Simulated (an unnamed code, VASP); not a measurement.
Sc in VASP and in the unnamed code

```
Sc
1.0
     5.16012    0.00000    0.00000
    -2.58006    4.46880    0.00000
     0.00000    0.00000    4.62481
Sc
4
Cartesian
  0.0000 0.0000 1.1562
  0.0000 0.0000 3.4686
  0.0000 2.9792 3.4686
  2.5801 1.4896 1.1562
```

Alike in both runs: task relaxation of cell and atoms; functional r2SCAN; k mesh 6 × 6 × 4; occupations gaussian, width 0.1 eV; no spin polarisation.

|  | VASP | unnamed code |
| --- | --- | --- |
| version | VASP 6.6.1 | unnamed code |
| potentials or method | VASP PAW PBE potentials, release 64 (Sc_sv) | scalar-relativistic, plane waves, PAW |
| plane-wave cutoff (eV) | 600 | 500 |
| valence electrons in the cell | 44 | 44 |

|  | VASP | unnamed code | unnamed code less VASP |
| --- | --- | --- | --- |
| gap on the k mesh at the Fermi level, each at its own relaxed structure (eV) | none | none | - |
| relaxed volume (Å³/atom) | 27.28 | 27.02 | -0.262 |
| relaxed length of the cell vector where the two differ most in proportion (Å) | 4.853 | 4.824 | -0.0294 |

VASP's potentials were made for PBE, not for r2SCAN. A gap of «none» marks a metal or a gap that the smearing closes.
